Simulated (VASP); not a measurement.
# Hf3H4 (P-3m1) in VASP: single point with PBE

Aim: the single point of Hf3H4 with PBE.

Program: VASP 6.6.1. These are calculated values, not measurements. Logs are shortened: lines on timing, memory, paths and dates and some standing lists are left out, and cuts for length are marked.

**1. The cell of the first run**

The structure is trigonal, space group P-3m1 (No. 164). Conventional cell: a = 3.323 Å, b = 3.323 Å, c = 8.100 Å, α = 90.00°, β = 90.00°, γ = 120.00°. Within 2.7 Å of Hf (site symmetry 3m) lie 5 H at 2.02 to 2.05 Å. Within 2.7 Å of Hf (site symmetry -3m) lie 6 H at 2.02 Å. H (site symmetry 3m) has 4 Hf at 2.02 Å and 3 H at 2.31 Å within 2.7 Å. H (site symmetry 3m) has 4 Hf at 2.05 Å and 3 H at 2.33 Å within 2.7 Å.

**2. Single point, PBE (atoms taken out)**

Contents of INCAR:

```
SYSTEM = Hf3H4
PREC = Accurate
ENCUT = 500
EDIFF = 1E-6
ISMEAR = 0
SIGMA = 0.1
LREAL = .FALSE.
LASPH = .TRUE.
NELM = 120
ALGO = Normal
ISIF = 2
LWAVE = .FALSE.
LCHARG = .FALSE.
GGA = PE
NBANDS = 26
GGA_COMPAT = .FALSE.
```

Contents of KPOINTS:

```
regular mesh
0
G
  6 6 2
  0 0 0
```

Contents of POSCAR:

```
Hf3H4
1.0
    3.3230762346      0.0000000000      0.0000000000
   -1.6615381173      2.8778684378      0.0000000000
    0.0000000000      0.0000000000      8.0996078174
Hf H
3 4
Direct
    0.3333333333      0.6666666667      0.6712748602
    0.6666666667      0.3333333333      0.3287251398
    0.0000000000      0.0000000000      0.0000000000
    0.3333333333      0.6666666667      0.9201769444
    0.3333333333      0.6666666667      0.4182750211
    0.6666666667      0.3333333333      0.5817249789
    0.6666666667      0.3333333333      0.0798230556
```

Potentials or basis: VASP PAW PBE potentials, release 64 (Hf_pv, H).

Run with:

```sh
> cat potpaw_PBE.64/Hf_pv/POTCAR potpaw_PBE.64/H/POTCAR > POTCAR
> mpirun -np 1 vasp_std > vasp.out
```

OUTCAR:

```text
SYSTEM = Hf3H4
   PREC = Accurate
   ENCUT = 500
   EDIFF = 1E-6
   ISMEAR = 0
   LREAL = .FALSE.
   LASPH = .TRUE.
   NELM = 120
   ISIF = 2
   GGA = PE

 ion  position               nearest neighbor table
   1  0.333  0.667  0.671-   4 2.02   5 2.05   6 2.05   6 2.05   6 2.05   3 3.28   3 3.28   3 3.28
                             2 3.37   2 3.37   2 3.37
   2  0.667  0.333  0.329-   7 2.02   6 2.05   5 2.05   5 2.05   5 2.05   3 3.28   3 3.28   3 3.28
                             1 3.37   1 3.37   1 3.37
   3  0.000  0.000  0.000-   4 2.02   7 2.02   4 2.02   7 2.02   7 2.02   4 2.02   1 3.28   2 3.28
                             1 3.28   2 3.28   1 3.28   2 3.28
   4  0.333  0.667  0.920-   1 2.02   3 2.02   3 2.02   3 2.02
   5  0.333  0.667  0.418-   1 2.05   2 2.05   2 2.05   2 2.05
   6  0.667  0.333  0.582-   2 2.05   1 2.05   1 2.05   1 2.05
   7  0.667  0.333  0.080-   2 2.02   3 2.02   3 2.02   3 2.02

  LATTYP: Found a hexagonal cell.
 ALAT       =     3.3230762346
 C/A-ratio  =     2.4373824871

  Lattice vectors:

 A1 = (   3.3230762346,   0.0000000000,   0.0000000000)
 A2 = (  -1.6615381173,   2.8778684378,   0.0000000000)
 A3 = (   0.0000000000,   0.0000000000,   8.0996078174)

Analysis of symmetry for initial positions (statically):
=====================================================================
 Subroutine PRICEL returns:
 Original cell was already a primitive cell.

 Routine SETGRP: Setting up the symmetry group for a
 hexagonal supercell.

 Subroutine GETGRP returns: Found 12 space group operations
 (whereof 12 operations were pure point group operations)
 out of a pool of 24 trial point group operations.

The static configuration has the point symmetry D_3d.

Analysis of symmetry for dynamics (positions and initial velocities):
=====================================================================
 Subroutine PRICEL returns:
 Original cell was already a primitive cell.

 Routine SETGRP: Setting up the symmetry group for a
 hexagonal supercell.

 Subroutine GETGRP returns: Found 12 space group operations
 (whereof 12 operations were pure point group operations)
 out of a pool of 24 trial point group operations.

The dynamic configuration has the point symmetry D_3d.

 Subroutine INISYM returns: Found 12 space group operations
 (whereof 12 operations are pure point group operations),
 and found     1 'primitive' translations

----------------------------------------------------------------------------------------

                                     Primitive cell

  volume of cell :      77.4596

  direct lattice vectors                    reciprocal lattice vectors
     3.323076235  0.000000000  0.000000000     0.300925988  0.173739700  0.000000000
    -1.661538117  2.877868438  0.000000000     0.000000000  0.347479401  0.000000000
     0.000000000  0.000000000  8.099607817     0.000000000  0.000000000  0.123462768

  length of vectors
     3.323076235  3.323076235  8.099607817     0.347479401  0.347479401  0.123462768

  position of ions in fractional coordinates (direct lattice)
     0.333333333  0.666666667  0.671274860
     0.666666667  0.333333333  0.328725140
     0.000000000  0.000000000  0.000000000
     0.333333333  0.666666667  0.920176944
     0.333333333  0.666666667  0.418275021
     0.666666667  0.333333333  0.581724979
     0.666666667  0.333333333  0.079823056

  ion indices of the primitive-cell ions
   primitive index   ion index
                 1           1
                 2           2
                 3           3
                 4           4
                 5           5
                 6           6
                 7           7

----------------------------------------------------------------------------------------

 KPOINTS: regular mesh

Automatic generation of k-mesh.
 Grid dimensions read from file:
 generate k-points for:    6    6    2

 Generating k-lattice:

  Cartesian coordinates                     Fractional coordinates (reciprocal lattice)
     0.050154331  0.028956617  0.000000000     0.166666667  0.000000000  0.000000000
     0.000000000  0.057913233  0.000000000     0.000000000  0.166666667  0.000000000
     0.000000000  0.000000000  0.061731384     0.000000000  0.000000000  0.500000000

  Length of vectors
     0.057913233  0.057913233  0.061731384

  Shift w.r.t. Gamma in fractional coordinates (k-lattice)
     0.000000000  0.000000000  0.000000000

 Subroutine IBZKPT returns following result:
 ===========================================

 Found     14 irreducible k-points:

 Following reciprocal coordinates:
            Coordinates               Weight
  0.000000  0.000000  0.000000      1.000000
  0.166667  0.000000  0.000000      6.000000
  0.333333  0.000000  0.000000      6.000000
  0.500000  0.000000  0.000000      3.000000
  0.166667  0.166667  0.000000      6.000000
  0.333333  0.166667  0.000000     12.000000
  0.333333  0.333333  0.000000      2.000000
  0.000000  0.000000  0.500000      1.000000
  0.166667  0.000000  0.500000      6.000000
  0.333333  0.000000  0.500000      6.000000
  0.500000  0.000000  0.500000      3.000000
  0.166667  0.166667  0.500000      6.000000
  0.333333  0.166667  0.500000     12.000000
  0.333333  0.333333  0.500000      2.000000
   k-points           NKPTS =     14   k-points in BZ     NKDIM =     14   number of bands    NBANDS=     26
   number of dos      NEDOS =    301   number of ions     NIONS =      7
   total plane-waves  NPLWV =  34560
   dimension x,y,z NGX =    24 NGY =   24 NGZ =   60
   dimension x,y,z NGXF=    48 NGYF=   48 NGZF=  120
   ions per type =               3   4
   NGX,Y,Z   is equivalent  to a cutoff of  12.01, 12.01, 12.32 a.u.
   NGXF,Y,Z  is equivalent  to a cutoff of  24.01, 24.01, 24.63 a.u.
 SYSTEM =  Hf3H4
   PREC   = accura    normal or accurate (medium, high low for compatibility)
   ISTART =      0    job   : 0-new  1-cont  2-samecut
   ICHARG =      2    charge: 1-file 2-atom 10-const
   ISPIN  =      1    spin polarized calculation?
   LNONCOLLINEAR =      F non collinear calculations
   LSORBIT =      F    spin-orbit coupling
   LASPH  =      T    aspherical Exc in radial PAW
   ENCUT  =  500.0 eV  36.75 Ry    6.06 a.u.   6.06  6.06 14.77*2*pi/ulx,y,z
   NELM   =    120;   NELMIN=  2; NELMDL= -5     # of ELM steps
   EDIFF  = 0.1E-05   stopping-criterion for ELM
   LREAL  =      F    real-space projection
   EDIFFG = 0.1E-04   stopping-criterion for IOM
   NSW    =      0    number of steps for IOM
   IBRION =     -1    ionic relax: 0-MD 1-quasi-New 2-CG
   NFREE  =      0    steps in history (QN), initial steepest desc. (CG)
   ISIF   =      2    stress and relaxation
   ISYM   =      2    0-nonsym 1-usesym 2-fastsym
   POTIM  = 0.5000    time-step for ionic-motion
   TEBEG  =    0.0;   TEEND  =   0.0 temperature during run
   PSTRESS=    0.0 pullay stress
   NELECT =      34.0000    total number of electrons
   NUPDOWN=      -1.0000    fix difference up-down
   EMIN   =  10.00;   EMAX   =-10.00  energy-range for DOS
   EFERMI =   0.00;   METHOD = LEGACY
   ISMEAR =     0;   SIGMA  =   0.10  broadening in eV -4-tet -1-fermi 0-gaus
   EFERMI_NEDOS =   21; number of points for ismear=-14 and -15
   IALGO  =     38    algorithm
   IMIX   =      4    mixing-type and parameters
     AMIX     =   0.40;   BMIX     =  1.00
     AMIX_MAG =   1.60;   BMIX_MAG =  1.00
  volume/ion in A,a.u.               =      11.07        74.67
  Fermi-wavevector in a.u.,A,eV,Ry     =   1.244159  2.351121 21.060905  1.547933
  Thomas-Fermi vector in A             =   2.378438
   LORBIT       =      0    0 simple, 1 ext, 2 COOP (PROOUT), +10 PAW based schemes
   GGA     = PE    functional components
   LHFCALC =     F    Hartree Fock is set to
   AEXX    =    0.0000 exact exchange contribution
   IVDW    =     0    specifies the selected vdW correction
   LEPSILON=     F    determine dielectric tensor
   LRPA    =     F    only Hartree local field effects (RPA)
 non-spin polarized calculation
 Gauss-broadening in eV      SIGMA  =   0.10
  energy-cutoff  :      500.00
  volume of cell :       77.46
 maximum number of plane-waves:      2004
   NGX = 13   NGY = 13   NGZ = 29

 number of electron      33.9999995 magnetization

 Free energy of the ion-electron system (eV)
  ---------------------------------------------------
  ext. energy  EPLUGINS =         0.00000000
  ---------------------------------------------------
  free energy    TOTEN  =       -46.18266704 eV

  energy without entropy =      -46.16099566  energy(sigma->0) =      -46.17183135

 E-fermi :   4.6968     XC(G=0): -11.2261

 val. band max:        4.6859115818   @ k =   0.5000   0.0000   0.0000
 cond. band min:       4.7221044356   @ k =   0.3333   0.0000   0.5000
 fundamental gap:      0.0361928538
 Fermi energy:         4.6968178385

 k-point     1 :       0.0000    0.0000    0.0000
  band No.  band energies     occupation
      1     -26.4145      2.00000
      2     -26.3476      2.00000
      3     -26.1890      2.00000
      4     -26.1890      2.00000
      5     -25.9227      2.00000
      6     -25.9051      2.00000
[... 18 lines left out ...]
     25       8.4672      0.00000
     26       8.4699      0.00000

 k-point     2 :       0.1667    0.0000    0.0000
  band No.  band energies     occupation
      1     -26.4292      2.00000
      2     -26.3256      2.00000
      3     -26.2681      2.00000
      4     -26.2157      2.00000
      5     -26.0006      2.00000
      6     -25.9784      2.00000
[... 18 lines left out ...]
     25       8.0307      0.00000
[... 318 lines left out ...]
     25       9.8747      0.00000
     26      10.2544      0.00000

 k-point    14 :       0.3333    0.3333    0.5000
  band No.  band energies     occupation
      1     -26.5485      2.00000
      2     -26.5485      2.00000
      3     -26.2492      2.00000
      4     -26.2408      2.00000
      5     -26.2408      2.00000
      6     -26.1211      2.00000
[... 18 lines left out ...]
     25      10.6376      0.00000
     26      10.6539      0.00000

------------------------ aborting loop because EDIFF is reached ----------------------------------------

  FORCE on cell =-STRESS in cart. coord.  units (eV):
  Direction    XX          YY          ZZ          XY          YZ          ZX
  --------------------------------------------------------------------------------------
  -------------------------------------------------------------------------------------
  Total       -0.3256175     -0.3256175     -0.3747948      0.0000000      0.0000000     -0.0000000
  in kB       -6.7350855     -6.7350855     -7.7522708      0.0000000      0.0000000     -0.0000000
  external PRESSURE =      -7.0741473 kB  Pullay stress =       0.0000000 kB

 VOLUME and BASIS-vectors are now :
 -----------------------------------------------------------------------------
  energy-cutoff  :      500.00
  volume of cell :       77.46
      direct lattice vectors                 reciprocal lattice vectors
     3.323076235  0.000000000  0.000000000     0.300925988  0.173739700  0.000000000
    -1.661538117  2.877868438  0.000000000     0.000000000  0.347479401  0.000000000
     0.000000000  0.000000000  8.099607817     0.000000000  0.000000000  0.123462768

 POSITION                                       TOTAL-FORCE (eV/Angst)
 -----------------------------------------------------------------------------------
     -0.00000      1.91858      5.43706        -0.000000     -0.000000     -0.029449
      1.66154      0.95929      2.66254         0.000000      0.000000      0.029449
      0.00000      0.00000      0.00000        -0.000000      0.000000      0.000000
     -0.00000      1.91858      7.45307        -0.000000      0.000000     -0.009712
     -0.00000      1.91858      3.38786         0.000000     -0.000000      0.063775
      1.66154      0.95929      4.71174        -0.000000      0.000000     -0.063775
      1.66154      0.95929      0.64654        -0.000000     -0.000000      0.009712
 -----------------------------------------------------------------------------------
    total drift:                                0.000000     -0.000000      0.000000

  FREE ENERGIE OF THE ION-ELECTRON SYSTEM (eV)
  ---------------------------------------------------
  free  energy   TOTEN  =       -46.1826670427 eV

  energy  without entropy=      -46.1609956613  energy(sigma->0) =      -46.17183135
```

Run time: 34 s. Hardware: 1 thread of Intel Xeon (Emerald Rapids), shared host; peak memory 0.19 GiB.

What came out:

* Free energy: -46.1827 eV
* Pressure: -0.7 GPa
* Largest force: 0.064 eV/Å
* Band gap on the k mesh: zero (bands 17 and 18 overlap by 0.75 eV)

Forces in eV/Å, atoms in the order of the input:
```
Hf   0.000  0.000 -0.029
Hf   0.000  0.000  0.029
Hf   0.000  0.000  0.000
H    0.000  0.000 -0.010
H    0.000  0.000  0.064
H    0.000  0.000 -0.064
H    0.000  0.000  0.010
```

Caveat: the k points lie up to 0.39 Å⁻¹ apart, too coarse for converged energies and pressures of a metal; the cell differs from its parent crystal (atoms taken out); spin-orbit coupling is left out, which moves the levels of the heavy elements.

The gap in the log of VASP goes by the Fermi energy; the results here count the filled bands.